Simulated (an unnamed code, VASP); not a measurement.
## PbS: VASP beside the unnamed code

```
CELL_PARAMETERS angstrom
4.12345 0.00000 0.00000
-2.06173 3.57101 0.00000
0.00000 0.00000 7.33373
ATOMIC_POSITIONS crystal
Pb 0.00000 0.00000 0.00000
Pb 0.00000 0.00000 0.50000
S 0.33333 0.66667 0.25000
S 0.66667 0.33333 0.75000
```

Alike in both runs: task single point; functional PBE-based screened hybrid with a share of 0.75 of exact exchange and HFSCREEN = 0.1; k mesh 6 × 6 × 2; occupations fermi-dirac, width 0.02 eV; no spin polarisation.

|  | VASP | unnamed code |
| --- | --- | --- |
| version | VASP 6.6.1 | unnamed code |
| potentials or method | VASP PAW PBE potentials, release 64 (Pb_d, S) | plane waves |
| plane-wave cutoff (eV) | 520 | 420 |
| valence electrons in the cell | 40 | 40 |

```csv
,VASP,unnamed code,unnamed code less VASP
gap on the k mesh at the Fermi level (eV),2.07,2.05,-0.027
pressure (GPa),-2.3,-2.1,+0.23
"traceless stress, the component that is largest in VASP (GPa)",-0.62,-0.50,+0.118
```

VASP's potentials were made for PBE, not for PBE-based screened hybrid. The functional is the same, so the differences come from potentials, cutoffs and numerics. The unnamed code's warnings: stress exchange threshold loose, stress scf threshold loose.

The k mesh is coarse, so the values compare programs but aren't converged. Spin-orbit coupling is off throughout.

Run times:

- unnamed code: 17 s of wall time on 4 threads (processor not recorded), started by `dft run input.yaml --threads 4 --pin off --max-ram 3686MiB --backend cpu --events-out ev --progress --plain --runs-dir out`.

Each run was timed once on a shared host, so it is rough. A time includes anything else that the run computed. The unnamed code was a development build.
